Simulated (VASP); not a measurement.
A run of VASP 6.6.1 is set up as follows.

File INCAR:

```
SYSTEM = ZrBrCl
PREC     = Accurate       ! precision mode
ENCUT    = 400            ! plane-wave cutoff, eV
EDIFF    = 1E-6           ! SCF threshold, eV
ISMEAR   = 0              ! smearing method
SIGMA    = 0.1            ! smearing width, eV
LREAL    = .False.        ! projectors in reciprocal space
LASPH    = .True.         ! aspherical terms in the spheres
NELM     = 200            ! most SCF steps
ALGO     = Normal         ! electronic algorithm
ISIF     = 2              ! what is computed and relaxed
LWAVE    = .False.        ! write WAVECAR
LCHARG   = .True.         ! write CHGCAR
ISPIN    = 2              ! spin polarisation
MAGMOM   = 1 0 0          ! initial moments
LORBIT   = 11             ! projections on sites
LMAXMIX  = 4              ! l up to which the mixer works
LDIPOL   = .True.       
IDIPOL   = 3            
DIPOL    = 0.5 0.5 0.285
GGA      = PE             ! functional
LELF     = .True.         ! ELF
LVHAR    = .True.       
LVACPOTAV= .True.       
NBANDS   = 24             ! bands
GGA_COMPAT= .False.      
NELMDL   = -8
```

Contents of KPOINTS:

```
regular mesh
0
Gamma
  6 6 1
  0 0 0
```

The input POSCAR:

```
ZrBrCl
1.0
    3.4233164954      0.0000002402      0.0000000000
   -1.7116584557      2.9646789301      0.0000000000
    0.0000000000      0.0000000000     29.7259341200
Zr Br Cl
1 1 1
Direct
    0.0000000000      0.0000000000      0.2826519574
    0.6666666667      0.3333333333      0.3479497606
    0.3333333333      0.6666666667      0.2236018847
```

Potentials or basis: VASP PAW PBE potentials, release 64 (Zr_sv, Br, Cl).

Launch:

```bash
$ cat potpaw_PBE.64/Zr_sv/POTCAR potpaw_PBE.64/Br/POTCAR potpaw_PBE.64/Cl/POTCAR > POTCAR
$ mpirun -np 1 vasp_std > vasp.out
```

What does it give for the largest force?

0.017 eV/Å.

Predict the net moment.

0.00 μB per cell.

Forces on the atoms (eV/Å):
```
Zr   0.000  0.000 -0.009
Br   0.000  0.000  0.017
Cl   0.000  0.000 -0.008
```

The PBE single point behind this (3 atoms in its input) took 3.1 min (wall time) on one MPI rank of Intel Xeon 8481C. The host was shared with other jobs.
